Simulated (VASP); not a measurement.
Runs of VASP 6.6.1 on AcNiGe. The structure is that of space group P-6m2 (No. 187), or close to it. The cells are those of the table. 

```csv
task,spin,cell,k mesh,cutoff (eV),gap on the mesh (eV),pressure (GPa),moment (μB)
single point,collinear,"a = 4.102, b = 4.102, c = 4.426 Å, angles 90.0, 90.0, 120.0°, 3 atoms",10 × 10 × 8,520,none,0.5,0.00
relaxation of shape and atoms at fixed volume,collinear,"relaxed from a = 4.347, b = 4.347, c = 4.682 Å, angles 90.0, 90.0, 120.0°, 3 atoms",6 × 6 × 4,600,none,-11.1,0.00
single point,"collinear, ferromagnetic start","a = 4.347, b = 4.347, c = 4.682 Å, angles 90.0, 90.0, 120.0°, 3 atoms",6 × 6 × 4,520,none,-11.2,0.00
single point,collinear,"a = 4.258, b = 4.258, c = 4.637 Å, angles 90.0, 90.0, 120.0°, 3 atoms",6 × 6 × 4,520,none,(a),0.00
single point,collinear,"a = 4.332, b = 4.332, c = 4.717 Å, angles 90.0, 90.0, 120.0°, 3 atoms",6 × 6 × 4,520,none,-11.1,0.00
```

Alike in all rows: level LDA; potentials or basis VASP PAW LDA potentials, release 64 (Ac, Ni, Ge_d); smearing gaussian 0.05 eV.

Estimate the missing entries.

(a) -8.7.

Caveats: spin-orbit coupling is left out, which moves the levels of the heavy elements; the cell stands under tension (at least some runs); the moments typed at the start vanished in this run (at least some runs).

A k mesh can miss the band edges, and the runs leave out spin-orbit coupling on Ac, Ge.

A gap of «none» marks levels without a gap at the run's occupations.

Wall times with 3 atoms in the input: LDA single point (4 runs), 49 s to 5.1 min each; LDA cell relaxation, 1.7 min. They ran on one MPI rank of AMD EPYC 7R43 (Zen 3) or Intel Xeon Platinum 8488C (Sapphire Rapids). Launch command: `mpirun -np 1 vasp_std > vasp.out`. The times give a sense of scale, and aren't a controlled comparison. The hosts were shared with other jobs, which can slow a run.
